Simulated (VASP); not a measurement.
# YMg3 (Fm-3m) in VASP: further runs

YMg3 is run at these levels: LDA; tasks: single point, relaxation of cell and atoms.

Everything below comes from runs of VASP 6.6.1. Logs are shortened: lines on timing, memory, paths and dates and some standing lists are left out, and cuts for length are marked.

## Step 1: The cell of the first run

Symmetry: Fm-3m, No. 225, cubic system. The conventional cell has a = 7.158 Å, b = 7.158 Å, c = 7.158 Å, α = 90.00°, β = 90.00°, γ = 90.00°. Within 4.1 Å of Y (site symmetry m-3m) lie 14 Mg at 3.10 to 3.58 Å. Mg (site symmetry m-3m) has 8 Mg at 3.10 Å and 6 Y at 3.58 Å within 4.1 Å. Mg (site symmetry -43m) has 4 Y at 3.10 Å and 10 Mg at 3.10 to 3.58 Å within 4.1 Å.

## Step 2: Single point, LDA

File INCAR:

```
PREC = Accurate
ENCUT = 600
EDIFF = 1E-6
ISMEAR = 0
SIGMA = 0.1
LREAL = False
LASPH = True
NELM = 120
ALGO = Normal
ISIF = 2
LWAVE = False
LCHARG = True
GGA = CA
LELF = True
LVHAR = True
NBANDS = 16
GGA_COMPAT = False
```

File KPOINTS:

```
regular mesh
0
Gamma
  5 5 5
```

File POSCAR:

```
YMg3
1.0
    0.0000000000      3.5787514771      3.5787514771
    3.5787514771      0.0000000000      3.5787514771
    3.5787514771      3.5787514771      0.0000000000
Y Mg
1 3
Direct
    0.0000000000      0.0000000000      0.0000000000
    0.5000000000      0.5000000000      0.5000000000
    0.2500000000      0.2500000000      0.2500000000
    0.7500000000      0.7500000000      0.7500000000
```

Potentials or basis: VASP PAW LDA potentials, release 64 (Y_sv, Mg).

On the command line:

```
$ cat potpaw_LDA.64/Y_sv/POTCAR potpaw_LDA.64/Mg/POTCAR > POTCAR
$ mpirun -np 1 vasp_std > vasp.out
```

OUTCAR:

```text
PREC = Accurate
   ENCUT = 600
   EDIFF = 1E-6
   ISMEAR = 0
   LREAL = False
   LASPH = True
   NELM = 120
   ISIF = 2
   GGA = CA

 ion  position               nearest neighbor table
   1  0.000  0.000  0.000-   3 3.10   4 3.10   4 3.10   4 3.10   4 3.10   3 3.10   3 3.10   3 3.10
                             2 3.58   2 3.58   2 3.58   2 3.58   2 3.58   2 3.58
   2  0.500  0.500  0.500-   3 3.10   4 3.10   3 3.10   3 3.10   3 3.10   4 3.10   4 3.10   4 3.10
                             1 3.58   1 3.58   1 3.58   1 3.58   1 3.58   1 3.58
   3  0.250  0.250  0.250-   1 3.10   2 3.10   1 3.10   1 3.10   1 3.10   2 3.10   2 3.10   2 3.10
                             4 3.58   4 3.58   4 3.58   4 3.58   4 3.58   4 3.58
   4  0.750  0.750  0.750-   1 3.10   2 3.10   2 3.10   2 3.10   2 3.10   1 3.10   1 3.10   1 3.10
                             3 3.58   3 3.58   3 3.58   3 3.58   3 3.58   3 3.58

  LATTYP: Found a face centered cubic cell.
 ALAT       =     7.1575029542

  Lattice vectors:

 A1 = (   0.0000000000,   3.5787514771,   3.5787514771)
 A2 = (   3.5787514771,   0.0000000000,   3.5787514771)
 A3 = (   3.5787514771,   3.5787514771,   0.0000000000)

Analysis of symmetry for initial positions (statically):
=====================================================================
 Subroutine PRICEL returns:
 Original cell was already a primitive cell.

 Routine SETGRP: Setting up the symmetry group for a
 face centered cubic supercell.

 Subroutine GETGRP returns: Found 48 space group operations
 (whereof 48 operations were pure point group operations)
 out of a pool of 48 trial point group operations.

The static configuration has the point symmetry O_h .

Analysis of symmetry for dynamics (positions and initial velocities):
=====================================================================
 Subroutine PRICEL returns:
 Original cell was already a primitive cell.

 Routine SETGRP: Setting up the symmetry group for a
 face centered cubic supercell.

 Subroutine GETGRP returns: Found 48 space group operations
 (whereof 48 operations were pure point group operations)
 out of a pool of 48 trial point group operations.

The dynamic configuration has the point symmetry O_h .

 Subroutine INISYM returns: Found 48 space group operations
 (whereof 48 operations are pure point group operations),
 and found     1 'primitive' translations

----------------------------------------------------------------------------------------

                                     Primitive cell

  volume of cell :      91.6694

  direct lattice vectors                    reciprocal lattice vectors
     0.000000000  3.578751477  3.578751477    -0.139713529  0.139713529  0.139713529
     3.578751477  0.000000000  3.578751477     0.139713529 -0.139713529  0.139713529
     3.578751477  3.578751477  0.000000000     0.139713529  0.139713529 -0.139713529

  length of vectors
     5.061118875  5.061118875  5.061118875     0.241990932  0.241990932  0.241990932

  position of ions in fractional coordinates (direct lattice)
     0.000000000  0.000000000  0.000000000
     0.500000000  0.500000000  0.500000000
     0.250000000  0.250000000  0.250000000
     0.750000000  0.750000000  0.750000000

  ion indices of the primitive-cell ions
   primitive index   ion index
                 1           1
                 2           2
                 3           3
                 4           4

----------------------------------------------------------------------------------------

 KPOINTS: regular mesh

Automatic generation of k-mesh.
 Grid dimensions read from file:
 generate k-points for:    5    5    5

 Generating k-lattice:

  Cartesian coordinates                     Fractional coordinates (reciprocal lattice)
    -0.027942706  0.027942706  0.027942706     0.200000000  0.000000000  0.000000000
     0.027942706 -0.027942706  0.027942706     0.000000000  0.200000000  0.000000000
     0.027942706  0.027942706 -0.027942706     0.000000000  0.000000000  0.200000000

  Length of vectors
     0.048398186  0.048398186  0.048398186

  Shift w.r.t. Gamma in fractional coordinates (k-lattice)
     0.000000000  0.000000000  0.000000000

 Subroutine IBZKPT returns following result:
 ===========================================

 Found     10 irreducible k-points:

 Following reciprocal coordinates:
            Coordinates               Weight
  0.000000  0.000000  0.000000      1.000000
  0.200000  0.000000  0.000000      8.000000
  0.400000  0.000000  0.000000      8.000000
  0.200000  0.200000  0.000000      6.000000
  0.400000  0.200000  0.000000     24.000000
 -0.400000  0.200000  0.000000     24.000000
 -0.200000  0.200000  0.000000     12.000000
  0.400000  0.400000  0.000000      6.000000
 -0.400000  0.400000  0.000000     12.000000
 -0.400000  0.400000  0.200000     24.000000
   k-points           NKPTS =     10   k-points in BZ     NKDIM =     10   number of bands    NBANDS=     16
   number of dos      NEDOS =    301   number of ions     NIONS =      4
   total plane-waves  NPLWV =  64000
   dimension x,y,z NGX =    40 NGY =   40 NGZ =   40
   dimension x,y,z NGXF=    80 NGYF=   80 NGZF=   80
   ions per type =               1   3
   NGX,Y,Z   is equivalent  to a cutoff of  13.14, 13.14, 13.14 a.u.
   NGXF,Y,Z  is equivalent  to a cutoff of  26.28, 26.28, 26.28 a.u.
 SYSTEM =  unknown system
   PREC   = accura    normal or accurate (medium, high low for compatibility)
   ISTART =      0    job   : 0-new  1-cont  2-samecut
   ICHARG =      2    charge: 1-file 2-atom 10-const
   ISPIN  =      1    spin polarized calculation?
   LNONCOLLINEAR =      F non collinear calculations
   LSORBIT =      F    spin-orbit coupling
   LASPH  =      T    aspherical Exc in radial PAW
   ENCUT  =  600.0 eV  44.10 Ry    6.64 a.u.  10.11 10.11 10.11*2*pi/ulx,y,z
   NELM   =    120;   NELMIN=  2; NELMDL= -5     # of ELM steps
   EDIFF  = 0.1E-05   stopping-criterion for ELM
   LREAL  =      F    real-space projection
   EDIFFG = 0.1E-04   stopping-criterion for IOM
   NSW    =      0    number of steps for IOM
   IBRION =     -1    ionic relax: 0-MD 1-quasi-New 2-CG
   NFREE  =      0    steps in history (QN), initial steepest desc. (CG)
   ISIF   =      2    stress and relaxation
   ISYM   =      2    0-nonsym 1-usesym 2-fastsym
   POTIM  = 0.5000    time-step for ionic-motion
   TEBEG  =    0.0;   TEEND  =   0.0 temperature during run
   PSTRESS=    0.0 pullay stress
   NELECT =      17.0000    total number of electrons
   NUPDOWN=      -1.0000    fix difference up-down
   EMIN   =  10.00;   EMAX   =-10.00  energy-range for DOS
   EFERMI =   0.00;   METHOD = LEGACY
   ISMEAR =     0;   SIGMA  =   0.10  broadening in eV -4-tet -1-fermi 0-gaus
   EFERMI_NEDOS =   21; number of points for ismear=-14 and -15
   IALGO  =     38    algorithm
   IMIX   =      4    mixing-type and parameters
     AMIX     =   0.40;   BMIX     =  1.00
     AMIX_MAG =   1.60;   BMIX_MAG =  1.00
  volume/ion in A,a.u.               =      22.92       154.65
  Fermi-wavevector in a.u.,A,eV,Ry     =   0.933576  1.764203 11.858346  0.871564
  Thomas-Fermi vector in A             =   2.060292
   LORBIT       =      0    0 simple, 1 ext, 2 COOP (PROOUT), +10 PAW based schemes
   GGA     = CA    functional components
   LHFCALC =     F    Hartree Fock is set to
   AEXX    =    0.0000 exact exchange contribution
   IVDW    =     0    specifies the selected vdW correction
   LEPSILON=     F    determine dielectric tensor
   LRPA    =     F    only Hartree local field effects (RPA)
 non-spin polarized calculation
 Gauss-broadening in eV      SIGMA  =   0.10
  energy-cutoff  :      600.00
  volume of cell :       91.67
 maximum number of plane-waves:      3119
   NGX = 21   NGY = 21   NGZ = 21

 number of electron      16.9999999 magnetization

 Free energy of the ion-electron system (eV)
  ---------------------------------------------------
  ext. energy  EPLUGINS =         0.00000000
  ---------------------------------------------------
  free energy    TOTEN  =       -12.90823735 eV

  energy without entropy =      -12.89299683  energy(sigma->0) =      -12.90061709

 E-fermi :   3.0029     XC(G=0):  -9.3575

 val. band max:        2.9950213326   @ k =  -0.2000   0.2000   0.0000
 cond. band min:       3.0336261308   @ k =  -0.4000   0.2000   0.0000
 fundamental gap:      0.0386047981
 Fermi energy:         3.0029055845

 k-point     1 :       0.0000    0.0000    0.0000
  band No.  band energies     occupation
      1     -39.5405      2.00000
      2     -19.7007      2.00000
      3     -19.7007      2.00000
      4     -19.7007      2.00000
      5      -3.4831      2.00000
      6       2.3342      2.00000
[... 8 lines left out ...]
     15       7.8658      0.00000
     16       8.3508      0.00000

 k-point     2 :       0.2000    0.0000    0.0000
  band No.  band energies     occupation
      1     -39.5403      2.00000
      2     -19.7074      2.00000
      3     -19.7017      2.00000
      4     -19.7017      2.00000
      5      -3.0890      2.00000
      6       1.3663      2.00000
[... 8 lines left out ...]
     15       7.1461      0.00000
     16       7.7188      0.00000

 k-point     3 :       0.4000    0.0000    0.0000
  band No.  band energies     occupation
      1     -39.5400      2.00000
      2     -19.7182      2.00000
      3     -19.7032      2.00000
      4     -19.7032      2.00000
      5      -1.9786      2.00000
      6      -0.3599      2.00000
[... 8 lines left out ...]
     15       8.4189      0.00000
     16       8.4189      0.00000
[... 96 lines left out ...]
 k-point     9 :      -0.4000    0.4000    0.0000
  band No.  band energies     occupation
      1     -39.5397      2.00000
      2     -19.7172      2.00000
      3     -19.7106      2.00000
      4     -19.7068      2.00000
      5      -0.5520      2.00000
      6      -0.2278      2.00000
[... 8 lines left out ...]
     15       8.5066      0.00000
     16       8.8712      0.00000

 k-point    10 :      -0.4000    0.4000    0.2000
  band No.  band energies     occupation
      1     -39.5398      2.00000
      2     -19.7155      2.00000
      3     -19.7109      2.00000
      4     -19.7066      2.00000
      5      -1.0829      2.00000
      6       0.2944      2.00000
[... 8 lines left out ...]
     15       8.1693      0.00000
     16       8.7200      0.00000

------------------------ aborting loop because EDIFF is reached ----------------------------------------

  FORCE on cell =-STRESS in cart. coord.  units (eV):
  Direction    XX          YY          ZZ          XY          YZ          ZX
  --------------------------------------------------------------------------------------
  -------------------------------------------------------------------------------------
  Total       -0.2466479     -0.2466479     -0.2466479      0.0000000      0.0000000     -0.0000000
  in kB       -4.3108551     -4.3108551     -4.3108551      0.0000000      0.0000000     -0.0000000
  external PRESSURE =      -4.3108551 kB  Pullay stress =       0.0000000 kB

 VOLUME and BASIS-vectors are now :
 -----------------------------------------------------------------------------
  energy-cutoff  :      600.00
  volume of cell :       91.67
      direct lattice vectors                 reciprocal lattice vectors
     0.000000000  3.578751477  3.578751477    -0.139713529  0.139713529  0.139713529
     3.578751477  0.000000000  3.578751477     0.139713529 -0.139713529  0.139713529
     3.578751477  3.578751477  0.000000000     0.139713529  0.139713529 -0.139713529

 POSITION                                       TOTAL-FORCE (eV/Angst)
 -----------------------------------------------------------------------------------
      0.00000      0.00000      0.00000        -0.000000     -0.000000     -0.000000
      3.57875      3.57875      3.57875        -0.000000     -0.000000     -0.000000
      1.78938      1.78938      1.78938        -0.000000      0.000000     -0.000000
      5.36813      5.36813      5.36813         0.000000      0.000000      0.000000
 -----------------------------------------------------------------------------------
    total drift:                               -0.000000      0.000000     -0.000000

  FREE ENERGIE OF THE ION-ELECTRON SYSTEM (eV)
  ---------------------------------------------------
  free  energy   TOTEN  =       -12.9082373481 eV

  energy  without entropy=      -12.8929968346  energy(sigma->0) =      -12.90061709
```

Run time: 19 s. Hardware: 1 thread of Intel Xeon Platinum 8375C at 2.90GHz (Ice Lake), shared host; peak memory 0.21 GiB.

What came out:

```
Free energy            : -12.9082 eV
Pressure               : -0.4 GPa
Band gap on the k mesh : zero (an odd number of electrons rules out a gap without spin polarisation)
```

## Step 3: Relaxation of cell and atoms, LDA

This run uses another cell than the first one, of 24.31 Å³/atom.

File INCAR:

```
SYSTEM = YMg3
  PREC = Accurate
  ENCUT = 600
  EDIFF = 1E-7
  ISMEAR = 0
  SIGMA = 0.1
  LREAL = .False.
  LASPH = .True.
  NELM = 120
  ALGO = Normal
  ISIF = 3
  LWAVE = .False.
  LCHARG = .False.
  IBRION = 2
  NSW = 80
  EDIFFG = -0.02
  GGA_COMPAT = .False.
  NELMIN = 4
```

File KPOINTS:

```
regular mesh
0
Gamma
  5 5 5
  0 0 0
```

File POSCAR:

```
YMg3
1.0
    0.0000000000      3.6500000000      3.6500000000
    3.6500000000      0.0000000000      3.6500000000
    3.6500000000      3.6500000000      0.0000000000
Y Mg
1 3
Direct
    0.0000000000      0.0000000000      0.0000000000
    0.5000000000      0.5000000000      0.5000000000
    0.2500000000      0.2500000000      0.2500000000
    0.7500000000      0.7500000000      0.7500000000
```

Potentials or basis: VASP PAW LDA potentials, release 64 (Y_sv, Mg).

On the command line:

```
$ cat potpaw_LDA.64/Y_sv/POTCAR potpaw_LDA.64/Mg/POTCAR > POTCAR
$ mpirun -np 1 vasp_std > vasp.out
```

OUTCAR:

```text
SYSTEM = YMg3
   PREC = Accurate
   ENCUT = 600
   EDIFF = 1E-7
   ISMEAR = 0
   LREAL = .False.
   LASPH = .True.
   NELM = 120
   ISIF = 3
   IBRION = 2
   NSW = 80
   EDIFFG = -0.02
   NELMIN = 4

 ion  position               nearest neighbor table
   1  0.000  0.000  0.000-   4 3.16   4 3.16   4 3.16   3 3.16   3 3.16   3 3.16   4 3.16   3 3.16
                             2 3.65   2 3.65   2 3.65   2 3.65   2 3.65   2 3.65
   2  0.500  0.500  0.500-   3 3.16   3 3.16   3 3.16   4 3.16   4 3.16   4 3.16   4 3.16   3 3.16
                             1 3.65   1 3.65   1 3.65   1 3.65   1 3.65   1 3.65
   3  0.250  0.250  0.250-   1 3.16   1 3.16   1 3.16   2 3.16   2 3.16   2 3.16   2 3.16   1 3.16
                             4 3.65   4 3.65   4 3.65   4 3.65   4 3.65   4 3.65
   4  0.750  0.750  0.750-   2 3.16   2 3.16   2 3.16   1 3.16   1 3.16   1 3.16   2 3.16   1 3.16
                             3 3.65   3 3.65   3 3.65   3 3.65   3 3.65   3 3.65

  LATTYP: Found a face centered cubic cell.
 ALAT       =     7.3000000000
[... 181 lines left out ...]
  in kB      -27.5695280    -27.5695280    -27.5695280      0.0000000      0.0000000     -0.0000000
  external PRESSURE =     -27.5695280 kB  Pullay stress =       0.0000000 kB
[... 63 lines left out ...]
--------------------------------------- Ionic step        3  -------------------------------------------

 number of electron      17.0000000 magnetization

 Free energy of the ion-electron system (eV)
  ---------------------------------------------------
  ext. energy  EPLUGINS =         0.00000000
  ---------------------------------------------------
  free energy    TOTEN  =       -12.90951630 eV

  energy without entropy =      -12.89466638  energy(sigma->0) =      -12.90209134

 E-fermi :   3.0555     XC(G=0):  -9.3913

 val. band max:        3.0394606083   @ k =  -0.2000   0.2000   0.0000
 cond. band min:       3.0906898552   @ k =  -0.4000   0.2000   0.0000
 fundamental gap:      0.0512292469
 Fermi energy:         3.0554935353

 k-point     1 :       0.0000    0.0000    0.0000
  band No.  band energies     occupation
      1     -39.4654      2.00000
      2     -19.6295      2.00000
      3     -19.6295      2.00000
      4     -19.6295      2.00000
      5      -3.4647      2.00000
      6       2.3737      2.00000
      7       2.3737      2.00000
      8       2.3737      2.00000
      9       3.9149      0.00000
     10       3.9149      0.00000
     11       5.1801      0.00000
     12       5.1801      0.00000
[... 164 lines left out ...]
  FREE ENERGIE OF THE ION-ELECTRON SYSTEM (eV)
  ---------------------------------------------------
  free  energy   TOTEN  =       -12.9095163006 eV

  energy  without entropy=      -12.8946663764  energy(sigma->0) =      -12.90209134

 reached required accuracy - stopping structural energy minimisation
```

OSZICAR:

```text
N       E                     dE             d eps       ncg     rms          rms(c)
DAV:   1     0.387983435454E+02    0.38798E+02   -0.72826E+03   240   0.127E+03
DAV:   2    -0.101042964382E+02   -0.48903E+02   -0.47405E+02   272   0.197E+02
DAV:   3    -0.131395646208E+02   -0.30353E+01   -0.28004E+01   392   0.321E+01
[... 29 lines left out ...]
DAV:   4    -0.129094226338E+02   -0.15465E-03   -0.58380E-04   272   0.149E-01    0.773E-02
DAV:   5    -0.129095030081E+02   -0.80374E-04   -0.69787E-04   304   0.116E-01    0.478E-02
DAV:   6    -0.129095160979E+02   -0.13090E-04   -0.38914E-05   256   0.574E-02    0.988E-03
DAV:   7    -0.129095162965E+02   -0.19859E-06   -0.35919E-06   316   0.876E-03    0.372E-03
DAV:   8    -0.129095163006E+02   -0.41136E-08   -0.14967E-07   220   0.384E-03
   3 F= -.12909516E+02 E0= -.12902091E+02  d E =-.585180E-01
```

CONTCAR:

```text
YMg3
   1.00000000000000
     0.0000000000000000    3.5675496765571766    3.5675496765571766
     3.5675496765571766    0.0000000000000000    3.5675496765571766
     3.5675496765571766    3.5675496765571766   -0.0000000000000000
  Y               Mg
     1     3
Direct
     0.0000000000000000    0.0000000000000000    0.0000000000000000
     0.5000000000000000    0.5000000000000000    0.5000000000000000
     0.2500000000000000    0.2500000000000000    0.2500000000000000
     0.7500000000000000    0.7500000000000000    0.7500000000000000

  0.00000000E+00  0.00000000E+00  0.00000000E+00
  0.00000000E+00  0.00000000E+00  0.00000000E+00
  0.00000000E+00  0.00000000E+00  0.00000000E+00
  0.00000000E+00  0.00000000E+00  0.00000000E+00
```

It took 43 s on 1 thread of Intel Xeon Platinum 8375C at 2.90GHz (Ice Lake), shared host; peak memory 0.24 GiB.

What came out:

- Free energy: -12.9095 eV
- Relaxed volume: 22.70 Å³/atom
- Relaxed cell: a = 5.045 Å, b = 5.045 Å, c = 5.045 Å, α = 60.00°, β = 60.00°, γ = 60.00°
- Space group after relaxing (to 0.1 Å): Fm-3m (No. 225)
- Energy gained by relaxing: 14.6 meV/atom
- Ionic steps: 3
- Pressure after relaxing: 0.0 GPa
- Band gap on the k mesh: zero (an odd number of electrons rules out a gap without spin polarisation)

Step by step:
```csv
step,energy change (eV),largest force (eV/Å),pressure (GPa),volume (Å³)
1,0.0000,0.0000,-2.76,97.25
2,-0.0578,0.0000,-0.34,91.48
3,-0.0585,0.0000,0.00,90.81
```

Final structure:
```
CELL_PARAMETERS angstrom
0.00000 3.56755 3.56755
3.56755 0.00000 3.56755
3.56755 3.56755 0.00000
ATOMIC_POSITIONS crystal
Y 0.00000 0.00000 0.00000
Mg 0.50000 0.50000 0.50000
Mg 0.25000 0.25000 0.25000
Mg 0.75000 0.75000 0.75000
```

Levels at points of the mesh, in eV from the Fermi level:
```
           k point  band 4  band 5  band 6  band 7  band 8  band 9  band 10  band 11  band 12
(0.00, 0.00, 0.00)  -22.68   -6.52   -0.68   -0.68   -0.68    0.86     0.86     2.12     2.12
```

The gap in the log of VASP goes by the Fermi energy; the results here count the filled bands.